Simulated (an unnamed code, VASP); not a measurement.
# One calculation of In4Ru, two programs

```
In Ru
1.0
     6.26000    0.00000    0.00000
     0.00000    6.26000    0.00000
     0.00000    0.00000    5.61000
In Ru
8 2
Cartesian
  5.1645 2.0345 1.4306
  1.0955 4.2255 1.4306
  4.2255 1.0955 4.1795
  5.1645 4.2255 4.1795
  2.0345 1.0955 1.4306
  4.2255 5.1645 1.4306
  1.0955 2.0345 4.1795
  2.0345 5.1645 4.1795
  3.1300 3.1300 0.0000
  0.0000 0.0000 0.0000
```

Alike in both runs: task relaxation of cell and atoms; functional PBE; k mesh 3 × 3 × 3; occupations gaussian, width 0.2 eV; no spin polarisation.

|  | VASP | unnamed code |
| --- | --- | --- |
| version | VASP 6.6.1 | unnamed code |
| potentials or method | VASP PAW PBE potentials, release 64 (In_d, Ru_pv) | scalar-relativistic, plane waves, PAW |
| plane-wave cutoff (eV) | 600 | 420 |
| valence electrons in the cell | 132 | 136 |

VASP gave:

| Property | Result |
| --- | --- |
| gap on the k mesh at the Fermi level, each at its own relaxed structure (eV) | none |
| relaxed volume (Å³/atom) | 25.20 |
| relaxed length of the cell vector where the two differ most in proportion (Å) | 6.053 |

Q: Estimate the unnamed code's values.

A: gap on the k mesh at the Fermi level, each at its own relaxed structure (eV): none; relaxed volume (Å³/atom): 25.26; relaxed length of the cell vector where the two differ most in proportion (Å): 6.030.

A gap of «none» marks a metal or a gap that the smearing closes. VASP's potentials hold 132 valence electrons a cell and the unnamed code's 136, so a difference there can come from the potentials and not from the codes.

The k mesh is coarse, so the values compare programs but aren't converged.

Cost of the runs:

- unnamed code: 43 s of wall time on 1 thread of an Intel Xeon Platinum 8488C (Sapphire Rapids), started by `dft run input.yaml --threads 1 --pin off --max-ram 2560MiB --backend cpu --events-out ev --progress --plain --runs-dir out`.

Each run was timed once on a shared host, so it is rough. The unnamed code's time covers its whole relaxation, of 8 steps. The unnamed code was a development build. These times show the scale of the cost.
